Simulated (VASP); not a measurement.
# Al2Cl: single point with PBE

Crystal: Al2Cl.

```xyz
3
Lattice="0.0000 3.1587 3.1587 3.1587 0.0000 3.1587 3.1587 3.1587 0.0000" Properties=species:S:1:pos:R:3 pbc="T T T"
Al    1.5793    1.5793    1.5793
Al    4.7380    4.7380    4.7380
Cl    0.0000    0.0000    0.0000
```

The cell was generated, and may not be a known phase.

| Item | Value |
| --- | --- |
| Program | VASP 6.6.1 |
| Task | single point |
| Functional | PBE |
| Potentials or basis | VASP PAW PBE potentials, release 64 (Al, Cl) |
| Cutoff | 500 eV |
| k mesh | 6 × 6 × 6 |
| Occupations | gaussian, width 0.1 eV |
| Spin | no spin polarisation |

- Pressure: 10.1 GPa
- Band gap on the k mesh: zero (an odd number of electrons rules out a gap without spin polarisation)

Levels at points of the mesh, in eV from the Fermi level:
| k point | band 4 | band 5 | band 6 | band 7 | band 8 | band 9 |
| --- | --- | --- | --- | --- | --- | --- |
| (0.00, 0.00, 0.00) | -5.73 | -5.73 | 0.17 | 0.17 | 0.17 | 1.14 |
| (0.50, 0.00, 0.00) | -6.02 | -4.08 | -0.07 | 0.64 | 0.64 | 2.83 |
| (0.50, 0.50, 0.00) | -6.53 | -2.95 | -2.10 | 0.07 | 2.51 | 2.51 |

Wall time 8.6 s on 1 thread of Intel Xeon 8481C (shared host), peak memory 0.2 GiB.

Caveat: the cell stands under pressure.
